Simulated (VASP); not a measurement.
The system is TaTe.

```
Ta Te
1.0
     3.61695    0.00000    0.00000
     0.00000    3.61695    0.00000
     0.00000    0.00000    3.61695
Ta Te
1 1
Direct
  0.99440 0.00322 0.99910
  0.50813 0.50775 0.49983
```

Base run:

| Quantity | Value |
| --- | --- |
| Program | VASP 6.6.1 |
| Functional | PBEsol |
| Potentials or basis | VASP PAW PBE potentials, release 64 (Ta_pv, Te) |
| Cutoff | 500 eV |
| k mesh | 5 × 5 × 5 |
| Occupations | methfessel-paxton, width 0.05 eV |
| Spin | no spin polarisation |
| Hubbard terms | Ta d U = 8.0 eV |

Its results: pressure -12.5 GPa; largest force 0.096 eV/Å.

Q: The run is repeated on the same cell with these changes: functional from PBEsol to r2SCAN; cutoff from 500 eV to 550 eV; hubbard terms from Ta d U = 8.0 eV to none. What comes out?

A: Pressure -18.1 GPa; largest force 0.009 eV/Å.

Several settings changed at once, so the effect can't be laid on one alone.

Caveats: the PAW data sets were made with another functional, which shifts forces and pressure a little; U without spin polarisation on a metal has little footing (some runs); the U is typed as a test and isn't derived for this compound (some runs).

Wall-clock times with 2 atoms in the input: PBEsol+U single point, 30 s; r2SCAN single point, 84 s. They ran on one MPI rank of Intel Xeon 6975P-C (Granite Rapids). Launch command: `mpirun -np 1 vasp_std > vasp.out`. Each time covers all that its run computed. The hosts were shared with other jobs.
